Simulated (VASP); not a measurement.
Write the native input for VASP 6.6.1 that does the following.

| Property | Result |
| --- | --- |
| Task | single point |
| Functional | r2SCANh |
| Potentials or basis | VASP PAW PBE potentials, release 64 (K_sv, Ta_pv, O) |
| Cutoff | 580 eV |
| k mesh | 1 × 1 × 1 |
| Occupations | fermi-dirac, width 0.01 eV |
| Spin | no spin polarisation |
| Dipole correction | no |
| Grid for exact exchange (PRECFOCK) | Fast |
| Further INCAR settings | LREAL = Auto; ALGO = Normal; EDIFF = 1e-06; NBANDS = 174 |
| Share of exact exchange | 0.1 |

The system is K8Ta8O23 (a cell with a defect).

```
K Ta O
1.0
     8.04876    0.00000    0.00000
     0.00000    8.04876    0.00000
     0.00000    0.00000    8.04876
K Ta O
8 8 23
Direct
  0.23763 0.26388 0.23622
  0.24613 0.25466 0.77123
  0.25439 0.75161 0.25852
  0.25452 0.74987 0.75509
  0.75004 0.25306 0.25547
  0.74845 0.25009 0.75534
  0.75214 0.75326 0.26100
  0.74922 0.75346 0.75378
  0.99072 0.01142 0.01585
  0.98675 0.99461 0.51471
  0.00855 0.51664 0.01333
  0.01316 0.49120 0.51471
  0.48916 0.01309 0.01592
  0.48930 0.01332 0.51271
  0.51126 0.51313 0.01612
  0.51017 0.51741 0.51543
  0.99632 0.24276 0.98015
  0.02871 0.00014 0.24701
  0.25882 0.97348 0.00423
  0.99939 0.25375 0.47645
  0.03667 0.99870 0.74283
  0.33213 0.17024 0.49840
  0.00044 0.74599 0.97395
  0.97899 0.50573 0.24085
  0.24446 0.48643 0.99229
  0.00383 0.75618 0.47895
  0.97714 0.49999 0.74226
  0.24536 0.50334 0.48393
  0.49959 0.24066 0.99239
  0.52249 0.98619 0.25308
  0.75853 0.97564 0.00179
  0.51418 0.99525 0.75087
  0.75727 0.01068 0.51136
  0.50174 0.74041 0.98342
  0.49083 0.48056 0.24808
  0.74444 0.48064 0.99259
  0.49201 0.74798 0.51012
  0.49358 0.47227 0.74455
  0.74052 0.49287 0.48128
```

The input as run:

POSCAR

```
K8Ta8O23
1.0
    8.0487611800      0.0000000000      0.0000000000
    0.0000000000      8.0487611800      0.0000000000
    0.0000000000      0.0000000000      8.0487611800
K Ta O
8 8 23
Direct
    0.2376286000      0.2638757500      0.2362162200
    0.2461340900      0.2546637000      0.7712316700
    0.2543856000      0.7516128100      0.2585154600
    0.2545151200      0.7498695500      0.7550924100
    0.7500383400      0.2530592300      0.2554697500
    0.7484514400      0.2500903500      0.7553397400
    0.7521433300      0.7532637500      0.2610023000
    0.7492163500      0.7534597600      0.7537807900
   -0.0092836500      0.0114235700      0.0158543000
   -0.0132454400     -0.0053871700      0.5147127500
    0.0085521700      0.5166354200      0.0133320100
    0.0131581400      0.4911963700      0.5147083500
    0.4891616700      0.0130928900      0.0159158500
    0.4893022800      0.0133168800      0.5127110900
    0.5112553900      0.5131250800      0.0161158000
    0.5101654100      0.5174123800      0.5154278800
   -0.0036815100      0.2427617900     -0.0198505500
    0.0287065400      0.0001376100      0.2470136300
    0.2588223400     -0.0265154200      0.0042335200
   -0.0006128900      0.2537468500      0.4764511400
    0.0366740300     -0.0013029700      0.7428286000
    0.3321256300      0.1702410100      0.4983958400
    0.0004416300      0.7459870600     -0.0260491700
   -0.0210105600      0.5057302300      0.2408467200
    0.2444607900      0.4864304000     -0.0077089600
    0.0038267900      0.7561794200      0.4789536300
   -0.0228570700      0.4999889000      0.7422586300
    0.2453554900      0.5033404000      0.4839261000
    0.4995938500      0.2406550000     -0.0076060900
    0.5224893600     -0.0138059600      0.2530784700
    0.7585310500     -0.0243635000      0.0017942800
    0.5141845700     -0.0047461400      0.7508706700
    0.7572702700      0.0106820300      0.5113564800
    0.5017383800      0.7404120600     -0.0165818700
    0.4908339200      0.4805646500      0.2480771900
    0.7444447600      0.4806424000     -0.0074133700
    0.4920093400      0.7479798900      0.5101182100
    0.4935769100      0.4722653500      0.7445467900
    0.7405210000      0.4928706200      0.4812774100
```

INCAR.step1

```
  PREC = Accurate
  ENCUT = 580
  EDIFF = 1E-5
  ISMEAR = -1
  SIGMA = 0.01
  LREAL = Auto
  LASPH = T
  NELM = 120
  ALGO = Normal
  ISIF = 2
  LWAVE = T
  GGA = PE
  NBANDS = 174
  GGA_COMPAT = F
```

INCAR.step2

```
  PREC = Accurate
  ENCUT = 580
  EDIFF = 1E-6
  ISMEAR = -1
  SIGMA = 0.01
  LREAL = Auto
  LASPH = T
  NELM = 120
  ALGO = Normal
  ISIF = 2
  LWAVE = F
  LCHARG = T
  METAGGA = R2SCAN
  LHFCALC = T
  AEXX = 0.1
  LMIXTAU = T
  PRECFOCK = Fast
  LELF = T
  LVHAR = T
  ISTART = 1
  NBANDS = 174
  GGA_COMPAT = F
```

KPOINTS

```
regular mesh
0
Gamma
  1 1 1
```

Potentials or basis: VASP PAW PBE potentials, release 64 (K_sv, Ta_pv, O).

Command:

```sh
$ cat potpaw_PBE.64/K_sv/POTCAR potpaw_PBE.64/Ta_pv/POTCAR potpaw_PBE.64/O/POTCAR > POTCAR
$ cp INCAR.step1 INCAR
$ mpirun -np 1 vasp_gam > vasp.out
$ cp INCAR.step2 INCAR
$ mpirun -np 1 vasp_gam > vasp.out
```

Results of the run:

| Quantity | Value |
| --- | --- |
| Pressure | -1.6 GPa |
| Largest force | 0.447 eV/Å |
| Band gap on the k mesh | 1.47 eV |

Caveat: the k points lie up to 0.78 Å⁻¹ apart; the PAW data sets were made with another functional, which shifts forces and pressure a little; spin-orbit coupling is left out, which moves the levels of the heavy elements.

Run time: 22 min on 1 thread of AMD EPYC 7R13 Processor (Zen 3), with other jobs on the host, peak memory 0.82 GiB.
